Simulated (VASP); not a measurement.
# Ta2SN4 (I4/m) in VASP: single point with PBE

Aim: the single point of Ta2SN4 with PBE.

Everything below comes from runs of VASP 6.6.1. Logs are shortened: lines on timing, memory, paths and dates and some standing lists are left out, and cuts for length are marked.

## 1. The cell of the first run

The structure is tetragonal, space group I4/m (No. 87). Conventional cell: a = 5.861 Å, b = 5.861 Å, c = 5.826 Å, α = 90.00°, β = 90.00°, γ = 90.00°. Ta (site symmetry -4) has 4 N at 1.99 Å within 2.6 Å. Within 2.7 Å of S (site symmetry 4/m) lie 4 N at 2.07 Å. N (site symmetry m) has 2 Ta at 1.99 Å and 1 S at 2.07 Å within 2.6 Å.

The cell was generated, and may not be a known phase.

## 2. Single point, PBE

The input, INCAR:

```
PREC     = Accurate       # precision mode
ENCUT    = 600            # plane-wave cutoff, eV
EDIFF    = 1E-6           # SCF threshold, eV
ISMEAR   = 0              # smearing method
SIGMA    = 0.15           # smearing width, eV
LREAL    = False          # projectors in reciprocal space
LASPH    = True           # aspherical terms in the spheres
NELM     = 120            # most SCF steps
ALGO     = Normal         # electronic algorithm
ISIF     = 2              # what is computed and relaxed
LWAVE    = False          # write WAVECAR
LCHARG   = False          # write CHGCAR
GGA      = PE             # functional
NBANDS   = 33             # bands
GGA_COMPAT= False
```

The input, KPOINTS:

```
Automatic mesh
0
Gamma
  3 3 3
```

The input, POSCAR:

```
Ta2SN4
1.0
   -2.9304289441      2.9304289441      2.9129697547
    2.9304289441     -2.9304289441      2.9129697547
    2.9304289441      2.9304289441     -2.9129697547
Ta S N
2 1 4
Direct
    0.2500000000      0.7500000000      0.5000000000
    0.7500000000      0.2500000000      0.5000000000
    0.5000000000      0.5000000000      0.0000000000
    0.8219271061      0.3527700560      0.1746971622
    0.6472299440      0.8219271061      0.4691570501
    0.3527700560      0.1780728939      0.5308429499
    0.1780728939      0.6472299440      0.8253028378
```

Potentials or basis: VASP PAW PBE potentials, release 64 (Ta_pv, S, N).

Run with:

```
> cat potpaw_PBE.64/Ta_pv/POTCAR potpaw_PBE.64/S/POTCAR potpaw_PBE.64/N/POTCAR > POTCAR
> mpirun -np 1 vasp_std > vasp.out
```

OUTCAR:

```text
PREC = Accurate
   ENCUT = 600
   EDIFF = 1E-6
   ISMEAR = 0
   LREAL = False
   LASPH = True
   NELM = 120
   ISIF = 2
   GGA = PE

 ion  position               nearest neighbor table
   1  0.250  0.750  0.500-   7 1.99   4 1.99   6 1.99   5 1.99   2 2.91   2 2.91
   2  0.750  0.250  0.500-   4 1.99   7 1.99   6 1.99   5 1.99   1 2.91   1 2.91
   3  0.500  0.500  0.000-   5 2.07   6 2.07   4 2.07   7 2.07
   4  0.822  0.353  0.175-   2 1.99   1 1.99   3 2.07
   5  0.647  0.822  0.469-   1 1.99   2 1.99   3 2.07
   6  0.353  0.178  0.531-   1 1.99   2 1.99   3 2.07
   7  0.178  0.647  0.825-   1 1.99   2 1.99   3 2.07

  LATTYP: Found a body centered tetragonal cell.
 ALAT       =     5.8608578882
 C/A-ratio  =     0.9940421045

  Lattice vectors:

 A1 = (  -2.9304289441,   2.9304289441,   2.9129697547)
 A2 = (   2.9304289441,  -2.9304289441,   2.9129697547)
 A3 = (   2.9304289441,   2.9304289441,  -2.9129697547)

Analysis of symmetry for initial positions (statically):
=====================================================================
 Subroutine PRICEL returns:
 Original cell was already a primitive cell.

 Routine SETGRP: Setting up the symmetry group for a
 body centered tetragonal supercell.

 Subroutine GETGRP returns: Found  8 space group operations
 (whereof  8 operations were pure point group operations)
 out of a pool of 16 trial point group operations.

The static configuration has the point symmetry C_4h.

Analysis of symmetry for dynamics (positions and initial velocities):
=====================================================================
 Subroutine PRICEL returns:
 Original cell was already a primitive cell.

 Routine SETGRP: Setting up the symmetry group for a
 body centered tetragonal supercell.

 Subroutine GETGRP returns: Found  8 space group operations
 (whereof  8 operations were pure point group operations)
 out of a pool of 16 trial point group operations.

The dynamic configuration has the point symmetry C_4h.

 Subroutine INISYM returns: Found  8 space group operations
 (whereof  8 operations are pure point group operations),
 and found     1 'primitive' translations

----------------------------------------------------------------------------------------

                                     Primitive cell

  volume of cell :     100.0595

  direct lattice vectors                    reciprocal lattice vectors
    -2.930428944  2.930428944  2.912969755     0.000000000  0.170623485  0.171646135
     2.930428944 -2.930428944  2.912969755     0.170623485  0.000000000  0.171646135
     2.930428944  2.930428944 -2.912969755     0.170623485  0.170623485  0.000000000

  length of vectors
     5.065591810  5.065591810  5.065591810     0.242022250  0.242022250  0.241298047

  position of ions in fractional coordinates (direct lattice)
     0.250000000  0.750000000  0.500000000
     0.750000000  0.250000000  0.500000000
     0.500000000  0.500000000  0.000000000
     0.821927106  0.352770056  0.174697162
     0.647229944  0.821927106  0.469157050
     0.352770056  0.178072894  0.530842950
     0.178072894  0.647229944  0.825302838

  ion indices of the primitive-cell ions
   primitive index   ion index
                 1           1
                 2           2
                 3           3
                 4           4
                 5           5
                 6           6
                 7           7

----------------------------------------------------------------------------------------

 KPOINTS: Automatic mesh

Automatic generation of k-mesh.
 Grid dimensions read from file:
 generate k-points for:    3    3    3

 Generating k-lattice:

  Cartesian coordinates                     Fractional coordinates (reciprocal lattice)
     0.000000000  0.056874495  0.057215378     0.333333333 -0.000000000  0.000000000
     0.056874495  0.000000000  0.057215378    -0.000000000  0.333333333  0.000000000
     0.056874495  0.056874495  0.000000000     0.000000000  0.000000000  0.333333333

  Length of vectors
     0.080674083  0.080674083  0.080432682

  Shift w.r.t. Gamma in fractional coordinates (k-lattice)
     0.000000000  0.000000000  0.000000000

 Subroutine IBZKPT returns following result:
 ===========================================

 Found      6 irreducible k-points:

 Following reciprocal coordinates:
            Coordinates               Weight
  0.000000  0.000000  0.000000      1.000000
  0.333333  0.000000 -0.000000      8.000000
  0.333333  0.333333 -0.000000      8.000000
 -0.333333  0.333333  0.000000      4.000000
 -0.333333  0.333333  0.333333      4.000000
 -0.333333 -0.333333  0.333333      2.000000
   k-points           NKPTS =      6   k-points in BZ     NKDIM =      6   number of bands    NBANDS=     33
   number of dos      NEDOS =    301   number of ions     NIONS =      7
   total plane-waves  NPLWV =  64000
   dimension x,y,z NGX =    40 NGY =   40 NGZ =   40
   dimension x,y,z NGXF=    80 NGYF=   80 NGZF=   80
   ions per type =               2   1   4
   NGX,Y,Z   is equivalent  to a cutoff of  13.13, 13.13, 13.13 a.u.
   NGXF,Y,Z  is equivalent  to a cutoff of  26.25, 26.25, 26.25 a.u.
 SYSTEM =  unknown system
   PREC   = accura    normal or accurate (medium, high low for compatibility)
   ISTART =      0    job   : 0-new  1-cont  2-samecut
   ICHARG =      2    charge: 1-file 2-atom 10-const
   ISPIN  =      1    spin polarized calculation?
   LNONCOLLINEAR =      F non collinear calculations
   LSORBIT =      F    spin-orbit coupling
   LASPH  =      T    aspherical Exc in radial PAW
   ENCUT  =  600.0 eV  44.10 Ry    6.64 a.u.  10.12 10.12 10.12*2*pi/ulx,y,z
   NELM   =    120;   NELMIN=  2; NELMDL= -5     # of ELM steps
   EDIFF  = 0.1E-05   stopping-criterion for ELM
   LREAL  =      F    real-space projection
   EDIFFG = 0.1E-04   stopping-criterion for IOM
   NSW    =      0    number of steps for IOM
   IBRION =     -1    ionic relax: 0-MD 1-quasi-New 2-CG
   NFREE  =      0    steps in history (QN), initial steepest desc. (CG)
   ISIF   =      2    stress and relaxation
   ISYM   =      2    0-nonsym 1-usesym 2-fastsym
   POTIM  = 0.5000    time-step for ionic-motion
   TEBEG  =    0.0;   TEEND  =   0.0 temperature during run
   PSTRESS=    0.0 pullay stress
   NELECT =      48.0000    total number of electrons
   NUPDOWN=      -1.0000    fix difference up-down
   EMIN   =  10.00;   EMAX   =-10.00  energy-range for DOS
   EFERMI =   0.00;   METHOD = LEGACY
   ISMEAR =     0;   SIGMA  =   0.15  broadening in eV -4-tet -1-fermi 0-gaus
   EFERMI_NEDOS =   21; number of points for ismear=-14 and -15
   IALGO  =     38    algorithm
   IMIX   =      4    mixing-type and parameters
     AMIX     =   0.40;   BMIX     =  1.00
     AMIX_MAG =   1.60;   BMIX_MAG =  1.00
  volume/ion in A,a.u.               =      14.29        96.46
  Fermi-wavevector in a.u.,A,eV,Ry     =   1.281551  2.421780 22.345830  1.642372
  Thomas-Fermi vector in A             =   2.413914
   LORBIT       =      0    0 simple, 1 ext, 2 COOP (PROOUT), +10 PAW based schemes
   GGA     = PE    functional components
   LHFCALC =     F    Hartree Fock is set to
   AEXX    =    0.0000 exact exchange contribution
   IVDW    =     0    specifies the selected vdW correction
   LEPSILON=     F    determine dielectric tensor
   LRPA    =     F    only Hartree local field effects (RPA)
 non-spin polarized calculation
 Gauss-broadening in eV      SIGMA  =   0.15
  energy-cutoff  :      600.00
  volume of cell :      100.06
 maximum number of plane-waves:      3359
   NGX = 21   NGY = 21   NGZ = 21

 number of electron      47.9999996 magnetization

 Free energy of the ion-electron system (eV)
  ---------------------------------------------------
  ext. energy  EPLUGINS =         0.00000000
  ---------------------------------------------------
  free energy    TOTEN  =       -61.00288203 eV

  energy without entropy =      -61.00288203  energy(sigma->0) =      -61.00288203

 E-fermi :   4.1899     XC(G=0): -10.5490

 val. band max:        3.3921690087   @ k =  -0.3333  -0.3333   0.3333
 cond. band min:       4.9918437477   @ k =   0.3333   0.3333  -0.0000
 fundamental gap:      1.5996747389
 Fermi energy:         4.1898639753

 k-point     1 :       0.0000    0.0000    0.0000
  band No.  band energies     occupation
      1     -31.5006      2.00000
      2     -31.2026      2.00000
      3     -31.2026      2.00000
      4     -31.0971      2.00000
      5     -31.0971      2.00000
      6     -30.6364      2.00000
[... 25 lines left out ...]
     32       8.0242      0.00000
     33       8.2487      0.00000

 k-point     2 :       0.3333    0.0000   -0.0000
  band No.  band energies     occupation
      1     -31.2970      2.00000
      2     -31.1841      2.00000
      3     -31.1840      2.00000
      4     -31.1180      2.00000
      5     -31.1179      2.00000
      6     -30.8658      2.00000
[... 25 lines left out ...]
     32       8.6949      0.00000
     33       9.3123      0.00000

 k-point     3 :       0.3333    0.3333   -0.0000
  band No.  band energies     occupation
      1     -31.2994      2.00000
      2     -31.1955      2.00000
      3     -31.1832      2.00000
      4     -31.1186      2.00000
      5     -31.1085      2.00000
      6     -30.8644      2.00000
[... 25 lines left out ...]
     32       8.9647      0.00000
     33       9.5105      0.00000

 k-point     4 :      -0.3333    0.3333    0.0000
  band No.  band energies     occupation
      1     -31.5033      2.00000
      2     -31.2168      2.00000
      3     -31.2016      2.00000
      4     -31.0978      2.00000
      5     -31.0868      2.00000
      6     -30.6355      2.00000
[... 25 lines left out ...]
     32       9.1221      0.00000
     33       9.3239      0.00000

 k-point     5 :      -0.3333    0.3333    0.3333
  band No.  band energies     occupation
      1     -31.5061      2.00000
      2     -31.2156      2.00000
      3     -31.2155      2.00000
      4     -31.0875      2.00000
      5     -31.0874      2.00000
      6     -30.6346      2.00000
[... 25 lines left out ...]
     32       9.0224      0.00000
     33       9.7897      0.00000

 k-point     6 :      -0.3333   -0.3333    0.3333
  band No.  band energies     occupation
      1     -31.3019      2.00000
      2     -31.1943      2.00000
      3     -31.1943      2.00000
      4     -31.1092      2.00000
      5     -31.1092      2.00000
      6     -30.8629      2.00000
[... 25 lines left out ...]
     32       9.2627      0.00000
     33       9.8511      0.00000

------------------------ aborting loop because EDIFF is reached ----------------------------------------

  FORCE on cell =-STRESS in cart. coord.  units (eV):
  Direction    XX          YY          ZZ          XY          YZ          ZX
  --------------------------------------------------------------------------------------
  -------------------------------------------------------------------------------------
  Total        0.1061185      0.1061185      0.5701512     -0.0000006      0.0000000     -0.0000000
  in kB        1.6991951      1.6991951      9.1294008     -0.0000101      0.0000000     -0.0000000
  external PRESSURE =       4.1759303 kB  Pullay stress =       0.0000000 kB

 VOLUME and BASIS-vectors are now :
 -----------------------------------------------------------------------------
  energy-cutoff  :      600.00
  volume of cell :      100.06
      direct lattice vectors                 reciprocal lattice vectors
    -2.930428944  2.930428944  2.912969755     0.000000000  0.170623485  0.171646135
     2.930428944 -2.930428944  2.912969755     0.170623485  0.000000000  0.171646135
     2.930428944  2.930428944 -2.912969755     0.170623485  0.170623485  0.000000000

 POSITION                                       TOTAL-FORCE (eV/Angst)
 -----------------------------------------------------------------------------------
      2.93043      0.00000      1.45648        -0.000000      0.000000      0.000000
      0.00000      2.93043      1.45648        -0.000000     -0.000000      0.000000
      0.00000      0.00000      2.91297        -0.000000      0.000000      0.000000
     -0.86289      1.88677      2.91297        -0.078737     -0.080178      0.000000
      1.88677      0.86289      2.91297        -0.080178      0.078737      0.000000
      1.04366      2.06754      0.00000         0.080178     -0.078737     -0.000000
      3.79332      1.04366      0.00000         0.078737      0.080178      0.000000
 -----------------------------------------------------------------------------------
    total drift:                                0.000000     -0.000000      0.000000

  FREE ENERGIE OF THE ION-ELECTRON SYSTEM (eV)
  ---------------------------------------------------
  free  energy   TOTEN  =       -61.0028820326 eV

  energy  without entropy=      -61.0028820326  energy(sigma->0) =      -61.00288203
```

Wall time 60 s (1 thread of Intel Xeon 8481C, shared host); peak memory 0.25 GiB.

Results:

```
Free energy            : -61.0029 eV
Pressure               : 0.4 GPa
Largest force          : 0.112 eV/Å
Band gap on the k mesh : 1.60 eV (least direct gap 1.61 eV)
```

Forces on the atoms (eV/Å):
```
Ta   0.000  0.000  0.000
Ta   0.000  0.000  0.000
S    0.000  0.000  0.000
N   -0.079 -0.080  0.000
N   -0.080  0.079  0.000
N    0.080 -0.079  0.000
N    0.079  0.080  0.000
```

Stress tensor (GPa, compression positive):
```
0.17 0.00 0.00
0.00 0.17 0.00
0.00 0.00 0.91
```

Levels at points of the mesh, in eV from the valence-band top:
| k point | band 21 | band 22 | band 23 | band 24 | band 25 | band 26 | band 27 | band 28 |
| --- | --- | --- | --- | --- | --- | --- | --- | --- |
| (0.00, 0.00, 0.00) | -1.39 | -1.39 | -1.23 | -0.13 | 2.59 | 2.72 | 3.39 | 3.64 |

Caveat: the k points lie up to 0.51 Å⁻¹ apart; spin-orbit coupling is left out, which moves the levels of the heavy elements. A k mesh can miss the band edges.
